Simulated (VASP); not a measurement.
# Rb2Os (I4/mmm) in VASP: single point with PBE

Aim: the single point of Rb2Os with PBE.

Program: VASP 6.6.1. These are calculated values, not measurements. Logs are shortened: lines on timing, memory, paths and dates and some standing lists are left out, and cuts for length are marked.

## 1. The cell of the first run

It takes space group I4/mmm (No. 139, tetragonal). Conventional cell: a = 4.217 Å, b = 4.217 Å, c = 10.346 Å, α = 90.00°, β = 90.00°, γ = 90.00°. Within 4.5 Å of Rb (site symmetry 4mm) lie 9 Rb at 3.41 to 4.22 Å and 5 Os at 3.44 to 3.47 Å. Within 4.5 Å of Os (site symmetry 4/mmm) lie 10 Rb at 3.44 to 3.47 Å and 4 Os at 4.22 Å.

## 2. Single point, PBE

Contents of INCAR:

```
SYSTEM = Rb2Os
PREC     = Accurate       ! precision mode
ENCUT    = 520            ! plane-wave cutoff, eV
EDIFF    = 1E-6           ! SCF threshold, eV
ISMEAR   = 0              ! smearing method
SIGMA    = 0.1            ! smearing width, eV
LREAL    = .False.        ! projectors in reciprocal space
LASPH    = .True.         ! aspherical terms in the spheres
NELM     = 100            ! most SCF steps
ALGO     = Normal         ! electronic algorithm
ISIF     = 2              ! what is computed and relaxed
LWAVE    = .False.        ! write WAVECAR
LCHARG   = .False.        ! write CHGCAR
GGA      = PE             ! functional
NBANDS   = 20             ! bands
```

Contents of KPOINTS:

```
regular mesh
0
Gamma
  6 6 6
  0 0 0
```

Contents of POSCAR:

```
Rb2Os
1.0
   -2.1087239024      2.1087239024      5.1729633230
    2.1087239024     -2.1087239024      5.1729633230
    2.1087239024      2.1087239024     -5.1729633230
Rb Os
2 1
Direct
    0.6650000000      0.6650000000      0.0000000000
    0.3350000000      0.3350000000      0.0000000000
    0.0000000000      0.0000000000      0.0000000000
```

Potentials or basis: VASP PAW PBE potentials, release 64 (Rb_sv, Os).

Command:

```bash
$ cat potpaw_PBE.64/Rb_sv/POTCAR potpaw_PBE.64/Os/POTCAR > POTCAR
$ mpirun -np 1 vasp_std > vasp.out
```

OUTCAR:

```text
SYSTEM = Rb2Os
   PREC = Accurate
   ENCUT = 520
   EDIFF = 1E-6
   ISMEAR = 0
   LREAL = .False.
   LASPH = .True.
   NELM = 100
   ISIF = 2
   GGA = PE

 ion  position               nearest neighbor table
   1  0.665  0.665  0.000-   2 3.41   3 3.44   3 3.44   3 3.44   3 3.44   2 3.46   2 3.46   2 3.46
                             2 3.46   3 3.47   2 5.43   2 5.43   2 5.43   2 5.43
   2  0.335  0.335  0.000-   1 3.41   3 3.44   3 3.44   3 3.44   3 3.44   1 3.46   1 3.46   1 3.46
                             1 3.46   3 3.47   1 5.43   1 5.43   1 5.43   1 5.43
   3  0.000  0.000  0.000-   1 3.44   1 3.44   2 3.44   1 3.44   2 3.44   2 3.44   1 3.44   2 3.44
                             1 3.47   2 3.47

  LATTYP: Found a body centered tetragonal cell.
 ALAT       =     4.2174478048
 C/A-ratio  =     2.4531250000

  Lattice vectors:

 A1 = (  -2.1087239024,   2.1087239024,   5.1729633230)
 A2 = (   2.1087239024,  -2.1087239024,   5.1729633230)
 A3 = (   2.1087239024,   2.1087239024,  -5.1729633230)

Analysis of symmetry for initial positions (statically):
=====================================================================
 Subroutine PRICEL returns:
 Original cell was already a primitive cell.

 Routine SETGRP: Setting up the symmetry group for a
 body centered tetragonal supercell.

 Subroutine GETGRP returns: Found 16 space group operations
 (whereof 16 operations were pure point group operations)
 out of a pool of 16 trial point group operations.

The static configuration has the point symmetry D_4h.

Analysis of symmetry for dynamics (positions and initial velocities):
=====================================================================
 Subroutine PRICEL returns:
 Original cell was already a primitive cell.

 Routine SETGRP: Setting up the symmetry group for a
 body centered tetragonal supercell.

 Subroutine GETGRP returns: Found 16 space group operations
 (whereof 16 operations were pure point group operations)
 out of a pool of 16 trial point group operations.

The dynamic configuration has the point symmetry D_4h.

 Subroutine INISYM returns: Found 16 space group operations
 (whereof 16 operations are pure point group operations),
 and found     1 'primitive' translations

----------------------------------------------------------------------------------------

                                     Primitive cell

  volume of cell :      92.0108

  direct lattice vectors                    reciprocal lattice vectors
    -2.108723902  2.108723902  5.172963323     0.000000000  0.237110225  0.096656398
     2.108723902 -2.108723902  5.172963323     0.237110225  0.000000000  0.096656398
     2.108723902  2.108723902 -5.172963323     0.237110225  0.237110225  0.000000000

  length of vectors
     5.971011852  5.971011852  5.971011852     0.256054131  0.256054131  0.335324497

  position of ions in fractional coordinates (direct lattice)
     0.665000000  0.665000000  0.000000000
     0.335000000  0.335000000  0.000000000
     0.000000000  0.000000000  0.000000000

  ion indices of the primitive-cell ions
   primitive index   ion index
                 1           1
                 2           2
                 3           3

----------------------------------------------------------------------------------------

 KPOINTS: regular mesh

Automatic generation of k-mesh.
 Grid dimensions read from file:
 generate k-points for:    6    6    6

 Generating k-lattice:

  Cartesian coordinates                     Fractional coordinates (reciprocal lattice)
     0.000000000  0.039518371  0.016109400     0.166666667  0.000000000  0.000000000
     0.039518371  0.000000000  0.016109400     0.000000000  0.166666667  0.000000000
     0.039518371  0.039518371  0.000000000     0.000000000  0.000000000  0.166666667

  Length of vectors
     0.042675689  0.042675689  0.055887416

  Shift w.r.t. Gamma in fractional coordinates (k-lattice)
     0.000000000  0.000000000  0.000000000

 Subroutine IBZKPT returns following result:
 ===========================================

 Found     30 irreducible k-points:

 Following reciprocal coordinates:
            Coordinates               Weight
  0.000000  0.000000  0.000000      1.000000
  0.166667  0.000000  0.000000      8.000000
  0.333333 -0.000000  0.000000      8.000000
  0.500000  0.000000  0.000000      4.000000
  0.166667  0.166667 -0.000000      8.000000
  0.333333  0.166667  0.000000     16.000000
[... 16 lines left out ...]
 -0.333333 -0.333333  0.166667      8.000000
 -0.166667 -0.333333  0.166667      8.000000
 [... further k-points ...]
   k-points           NKPTS =     30   k-points in BZ     NKDIM =     30   number of bands    NBANDS=     20
   number of dos      NEDOS =    301   number of ions     NIONS =      3
   total plane-waves  NPLWV = 110592
   dimension x,y,z NGX =    48 NGY =   48 NGZ =   48
   dimension x,y,z NGXF=    96 NGYF=   96 NGZF=   96
   ions per type =               2   1
   NGX,Y,Z   is equivalent  to a cutoff of  13.36, 13.36, 13.36 a.u.
   NGXF,Y,Z  is equivalent  to a cutoff of  26.73, 26.73, 26.73 a.u.
 SYSTEM =  Rb2Os
   PREC   = accura    normal or accurate (medium, high low for compatibility)
   ISTART =      0    job   : 0-new  1-cont  2-samecut
   ICHARG =      2    charge: 1-file 2-atom 10-const
   ISPIN  =      1    spin polarized calculation?
   LNONCOLLINEAR =      F non collinear calculations
   LSORBIT =      F    spin-orbit coupling
   LASPH  =      T    aspherical Exc in radial PAW
   ENCUT  =  520.0 eV  38.22 Ry    6.18 a.u.  11.10 11.10 11.10*2*pi/ulx,y,z
   NELM   =    100;   NELMIN=  2; NELMDL= -5     # of ELM steps
   EDIFF  = 0.1E-05   stopping-criterion for ELM
   LREAL  =      F    real-space projection
   EDIFFG = 0.1E-04   stopping-criterion for IOM
   NSW    =      0    number of steps for IOM
   IBRION =     -1    ionic relax: 0-MD 1-quasi-New 2-CG
   NFREE  =      0    steps in history (QN), initial steepest desc. (CG)
   ISIF   =      2    stress and relaxation
   ISYM   =      2    0-nonsym 1-usesym 2-fastsym
   POTIM  = 0.5000    time-step for ionic-motion
   TEBEG  =    0.0;   TEEND  =   0.0 temperature during run
   PSTRESS=    0.0 pullay stress
   NELECT =      26.0000    total number of electrons
   NUPDOWN=      -1.0000    fix difference up-down
   EMIN   =  10.00;   EMAX   =-10.00  energy-range for DOS
   EFERMI =   0.00;   METHOD = LEGACY
   ISMEAR =     0;   SIGMA  =   0.10  broadening in eV -4-tet -1-fermi 0-gaus
   EFERMI_NEDOS =   21; number of points for ismear=-14 and -15
   IALGO  =     38    algorithm
   IMIX   =      4    mixing-type and parameters
     AMIX     =   0.40;   BMIX     =  1.00
     AMIX_MAG =   1.60;   BMIX_MAG =  1.00
  volume/ion in A,a.u.               =      30.67       206.97
  Fermi-wavevector in a.u.,A,eV,Ry     =   1.074285  2.030105 15.702335  1.154089
  Thomas-Fermi vector in A             =   2.210109
   LORBIT       =      0    0 simple, 1 ext, 2 COOP (PROOUT), +10 PAW based schemes
   GGA     = PE    functional components
   LHFCALC =     F    Hartree Fock is set to
   AEXX    =    0.0000 exact exchange contribution
   IVDW    =     0    specifies the selected vdW correction
   LEPSILON=     F    determine dielectric tensor
   LRPA    =     F    only Hartree local field effects (RPA)
 non-spin polarized calculation
 Gauss-broadening in eV      SIGMA  =   0.10
  energy-cutoff  :      520.00
  volume of cell :       92.01
 maximum number of plane-waves:      2496
 NGX is ok and might be reduce to    48

 number of electron      26.0000000 magnetization

 Free energy of the ion-electron system (eV)
  ---------------------------------------------------
  ext. energy  EPLUGINS =         0.00000000
  ---------------------------------------------------
  free energy    TOTEN  =        -7.17359446 eV

  energy without entropy =       -7.10450597  energy(sigma->0) =       -7.13905021

 E-fermi :   2.1092     XC(G=0):  -9.0838

 val. band max:        2.1079481432   @ k =   0.5000   0.5000   0.1667
 cond. band min:       2.1158602948   @ k =   0.3333   0.3333   0.0000
 fundamental gap:      0.0079121515
 Fermi energy:         2.1092302476

 k-point     1 :       0.0000    0.0000    0.0000
  band No.  band energies     occupation
      1     -25.3151      2.00000
      2     -24.9759      2.00000
      3      -9.8844      2.00000
      4      -9.5502      2.00000
      5      -9.5502      2.00000
      6      -8.9047      2.00000
[... 12 lines left out ...]
     19       6.8477      0.00000
     20       8.7873      0.00000

 k-point     2 :       0.1667    0.0000    0.0000
  band No.  band energies     occupation
      1     -25.2898      2.00000
      2     -24.9942      2.00000
      3      -9.8852      2.00000
      4      -9.6400      2.00000
      5      -9.5017      2.00000
      6      -9.0021      2.00000
[... 12 lines left out ...]
     19       7.5609      0.00000
     20       8.7399      0.00000

 k-point     3 :       0.3333   -0.0000    0.0000
  band No.  band energies     occupation
      1     -25.2248      2.00000
      2     -25.0452      2.00000
      3      -9.9450      2.00000
      4      -9.7891      2.00000
      5      -9.3772      2.00000
      6      -9.1058      2.00000
[... 12 lines left out ...]
     19       7.2954      0.00000
     20       8.1963      0.00000

 k-point     4 :       0.5000    0.0000    0.0000
  band No.  band energies     occupation
      1     -25.1661      2.00000
      2     -25.0969      2.00000
      3      -9.9944      2.00000
      4      -9.8678      2.00000
      5      -9.2584      2.00000
      6      -9.1571      2.00000
[... 429 lines left out ...]
 k-point    23 :      -0.3333   -0.3333    0.1667
  band No.  band energies     occupation
      1     -25.2274      2.00000
      2     -25.0510      2.00000
      3      -9.8323      2.00000
      4      -9.7213      2.00000
      5      -9.5306      2.00000
      6      -9.1220      2.00000
[... 12 lines left out ...]
     19       7.1935      0.00000
     20       8.1129      0.00000

 k-point    24 :      -0.1667   -0.3333    0.1667
  band No.  band energies     occupation
      1     -25.2638      2.00000
      2     -25.0216      2.00000
      3      -9.8464      2.00000
      4      -9.6224      2.00000
      5      -9.5370      2.00000
      6      -9.0534      2.00000
[... 12 lines left out ...]
     19       7.2913      0.00000
     20       8.3974      0.00000

 [... further k-points ...]

------------------------ aborting loop because EDIFF is reached ----------------------------------------

  FORCE on cell =-STRESS in cart. coord.  units (eV):
  Direction    XX          YY          ZZ          XY          YZ          ZX
  --------------------------------------------------------------------------------------
  -------------------------------------------------------------------------------------
  Total        1.2061934      1.2061934      2.3562922      0.0000000      0.0000000      0.0000000
  in kB       21.0033571     21.0033571     41.0299421      0.0000000      0.0000000      0.0000000
  external PRESSURE =      27.6788854 kB  Pullay stress =       0.0000000 kB

 VOLUME and BASIS-vectors are now :
 -----------------------------------------------------------------------------
  energy-cutoff  :      520.00
  volume of cell :       92.01
      direct lattice vectors                 reciprocal lattice vectors
    -2.108723902  2.108723902  5.172963323     0.000000000  0.237110225  0.096656398
     2.108723902 -2.108723902  5.172963323     0.237110225  0.000000000  0.096656398
     2.108723902  2.108723902 -5.172963323     0.237110225  0.237110225  0.000000000

 POSITION                                       TOTAL-FORCE (eV/Angst)
 -----------------------------------------------------------------------------------
      0.00000      0.00000      6.88004         0.000000      0.000000     -0.257492
      0.00000      0.00000      3.46589        -0.000000     -0.000000      0.257492
      0.00000      0.00000      0.00000         0.000000      0.000000     -0.000000
 -----------------------------------------------------------------------------------
    total drift:                               -0.000000     -0.000000      0.000000

  FREE ENERGIE OF THE ION-ELECTRON SYSTEM (eV)
  ---------------------------------------------------
  free  energy   TOTEN  =        -7.1735944590 eV

  energy  without entropy=       -7.1045059668  energy(sigma->0) =       -7.13905021
```

Wall time 78 s (1 thread of Intel Xeon Platinum 8124M at 3.00GHz (Skylake/Cascade Lake), shared host); peak memory 0.34 GiB.

What came out:

```
Free energy            : -7.1736 eV
Pressure               : 2.8 GPa
Largest force          : 0.257 eV/Å
Band gap on the k mesh : zero (bands 13 and 14 overlap by 0.66 eV)
```

Forces in eV/Å, atoms in the order of the input:
```
Rb   0.000  0.000 -0.257
Rb   0.000  0.000  0.257
Os   0.000  0.000  0.000
```

Caveat: spin-orbit coupling is left out, which moves the levels of the heavy elements.
